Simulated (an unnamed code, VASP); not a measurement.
## Two plane-wave programs on TePb

```
Pb Te
1.0
    -0.12505    3.14279    3.14279
     3.14279   -0.12505    3.14279
     3.14279    3.14279   -0.12505
Pb Te
1 1
Cartesian
  0.0000 0.0000 0.0000
  3.0803 3.0803 3.0803
```

Change from the starting cell: shear_111 strain -5.7%.

Alike in both runs: task single point; functional r2SCAN; k mesh 8 × 8 × 8; no spin polarisation.

|  | VASP | unnamed code |
| --- | --- | --- |
| version | VASP 6.6.1 | unnamed code |
| potentials or method | VASP PAW PBE potentials, release 64 (Pb_d, Te) | plane waves, PAW |
| plane-wave cutoff (eV) | 520 | 500 |
| occupations | gaussian, width 0.01 eV | fixed |
| valence electrons in the cell | 20 | 30 |

```tsv
	VASP	unnamed code	unnamed code less VASP
gap on the k mesh at the Fermi level (eV)	0.53	0.52	-0.004
pressure (GPa)	2.8	2.8	0.00
traceless stress, the component that is largest in VASP (GPa)	0.55	0.55	0.000
```

VASP's potentials were made for PBE, not for r2SCAN. VASP's potentials hold 20 valence electrons a cell and the unnamed code's 30, so a difference there can come from the potentials and not from the codes.

Neither program's run includes spin-orbit coupling.

Run times:

- unnamed code: 6.6 s of wall time on 4 threads of an Arm Neoverse N1, started by `dft run input.yaml --threads 4 --pin off --max-ram 3686MiB --backend cpu --events-out ev --progress --plain --runs-dir out`.

Each run was timed once on a host shared with other jobs, which can slow it. A run may also have computed things that aren't shown. The unnamed code was a development build.
